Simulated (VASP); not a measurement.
**GaSb: single point with PBEsol**

GaSb:

```
CELL_PARAMETERS angstrom
0.00000 3.02511 3.08294
3.02511 0.00000 3.08294
3.02511 3.02511 0.00000
ATOMIC_POSITIONS crystal
Ga 0.00000 0.00000 0.00000
Sb 0.25000 0.25000 0.25000
```

This cell differs from its parent crystal: strained cell.

| Property | Result |
| --- | --- |
| Program | VASP 6.6.1 |
| Task | single point |
| Functional | PBEsol |
| Potentials or basis | VASP PAW PBE potentials, release 64 (Ga_d, Sb) |
| Cutoff | 500 eV |
| k mesh | 10 × 10 × 10 |
| Occupations | gaussian, width 0.1 eV |
| Spin | no spin polarisation |

- Pressure: 0.7 GPa
- Band gap on the k mesh: 0.05 eV

Stress tensor (GPa, compression positive):
```
0.97 0.00 0.00
0.00 0.97 0.00
0.00 0.00 0.10
```

Levels at points of the mesh, in eV from the valence-band top:
| k point | band 5 | band 6 | band 7 | band 8 | band 9 | band 10 | band 11 | band 12 | band 13 | band 14 |
| --- | --- | --- | --- | --- | --- | --- | --- | --- | --- | --- |
| (0.00, 0.00, 0.00) | -15.01 | -11.64 | -0.11 | 0.00 | 0.00 | 0.05 | 2.70 | 2.70 | 2.75 | 5.60 |
| (0.50, 0.00, 0.00) | -15.01 | -9.97 | -6.51 | -1.29 | -1.14 | 0.33 | 3.63 | 3.73 | 6.27 | 9.28 |
| (0.50, 0.50, 0.00) | -15.01 | -9.17 | -7.00 | -2.60 | -2.60 | 0.88 | 1.17 | 8.71 | 8.71 | 10.02 |
| (0.50, 0.00, 0.50) | -15.01 | -9.10 | -6.91 | -2.72 | -2.71 | 0.74 | 1.06 | 8.70 | 8.72 | 10.06 |

Run time: 46 s on 1 thread of Intel Xeon 8481C, on a shared host, peak memory 0.24 GiB.

Caveat: the cell differs from its parent crystal (strained cell); semilocal functionals underestimate gaps, and a narrow one can read as zero; the PAW data sets were made with another functional, which shifts forces and pressure a little; spin-orbit coupling is left out, which moves the levels of the heavy elements. A k mesh can miss the band edges.
